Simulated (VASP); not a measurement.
ZrAg2O3: single point with PBE

Crystal: ZrAg2O3.

```xyz
6
Lattice="5.5654 0.0000 0.0000 -2.7827 4.8198 0.0000 0.0000 0.0000 3.0762" Properties=species:S:1:pos:R:3 pbc="T T T"
Zr    0.0000    0.0000    0.0000
Ag    0.0000    3.2132    0.0000
Ag    2.7827    1.6066    0.0000
O     2.7827    0.0000    1.5381
O     1.3913    2.4099    1.5381
O    -1.3913    2.4099    1.5381
```

The cell was generated, and may not be a known phase.

```
Program             : VASP 6.6.1
Task                : single point
Functional          : PBE
Potentials or basis : VASP PAW PBE potentials, release 64 (Zr_sv, Ag, O)
Cutoff              : 600 eV
k mesh              : 6 × 6 × 6
Occupations         : gaussian, width 0.1 eV
Spin                : collinear spin
Starting moments    : [0.0, 1.0, 1.0, 0.0, 0.0, 0.0] μB
```

| Quantity | Value |
| --- | --- |
| Pressure | 0.9 GPa |
| Net moment | 0.06 μB per cell |
| Valence electrons inside the program's atomic spheres | Zr 9.50; Ag 9.85; O 4.86 |

Stress tensor (GPa, compression positive):
```
-2.07  0.00  0.00
 0.00 -2.07  0.00
 0.00  0.00  6.77
```

Levels at points of the mesh, in eV from the Fermi level:
Spin up:
```
           k point  band 23  band 24  band 25  band 26  band 27  band 28  band 29  band 30
(0.00, 0.00, 0.00)    -1.94    -0.86    -0.86    -0.48    -0.14    -0.14     0.22     0.22
(0.50, 0.00, 0.00)    -1.58    -1.46    -1.20    -0.64     0.20     0.61     1.17     2.15
(0.00, 0.00, 0.50)    -2.42    -1.65     0.53     0.53     0.87     0.87     1.30     1.30
(0.50, 0.00, 0.50)    -2.06    -1.50    -1.03    -0.40     0.47     0.66     0.67     0.68
```
Spin down:
```tsv
k point	band 24	band 25	band 26	band 27	band 28	band 29
(0.00, 0.00, 0.00)	-0.84	-0.84	-0.48	-0.14	-0.14	0.23
(0.50, 0.00, 0.00)	-1.46	-1.18	-0.63	0.22	0.62	1.17
(0.00, 0.00, 0.50)	-1.64	0.55	0.55	0.89	0.89	1.31
(0.50, 0.00, 0.50)	-1.48	-1.01	-0.38	0.48	0.67	0.68
```

It took 4 min on 1 thread of Intel Xeon 8481C, on a shared host, peak memory 0.4 GiB.

Caveat: the stress differs along the axes, from -2 to 7 GPa.
